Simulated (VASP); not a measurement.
Write the native input for VASP 6.6.1 that does the following.

- Task: electric field gradients
- Functional: PBE
- Potentials or basis: VASP PAW PBE potentials, release 64 (Ba_sv)
- Cutoff: 520 eV
- k mesh: 13 × 13 × 13
- Occupations: fermi-dirac, width 0.05 eV
- Spin: no spin polarisation
- Dipole correction: no
- Further INCAR settings: ALGO = Normal; EDIFF = 1e-08; NBANDS = 11

The structure of Ba lies in POSCAR:

```
Ba
1.0
    3.8832030300      0.0000000000      0.0000000000
    0.0000000000      3.8832030300      0.0000000000
    0.0000000000      0.0000000000      3.8832030300
Ba
1
Direct
    0.0000000000      0.0000000000      0.0000000000
```

This isn't the form of Ba at room conditions, which is bcc.

The input as run:

INCAR

```
SYSTEM = Ba
PREC = Accurate
ENCUT = 520
EDIFF = 1E-8
ISMEAR = -1
SIGMA = 0.05
LREAL = .FALSE.
LASPH = .TRUE.
NELM = 80
ALGO = Normal
ISIF = 2
LWAVE = .FALSE.
LCHARG = .FALSE.
GGA = PE
LEFG = .TRUE.
NBANDS = 11
```

KPOINTS

```
regular mesh
0
G
  13 13 13
  0 0 0
```

Potentials or basis: VASP PAW PBE potentials, release 64 (Ba_sv).

Launch:

```bash
$ cat potpaw_PBE.64/Ba_sv/POTCAR > POTCAR
$ mpirun -np 1 vasp_std > vasp.out
```

Results of the run:

```json
{
  "Pressure": "0.6 GPa",
  "Band gap on the k mesh": "zero (bands 5 and 6 overlap by 0.03 eV)",
  "Largest electric field gradient by atom": "zero within the noise of the run"
}
```

Caveat: spin-orbit coupling is left out, which moves the levels of the heavy elements.

Wall time 42 s on 1 thread of Intel(R) Xeon(R) Platinum 8259CL CPU @ 2.50GHz (Skylake/Cascade Lake) (shared host), peak memory 0.2 GiB.
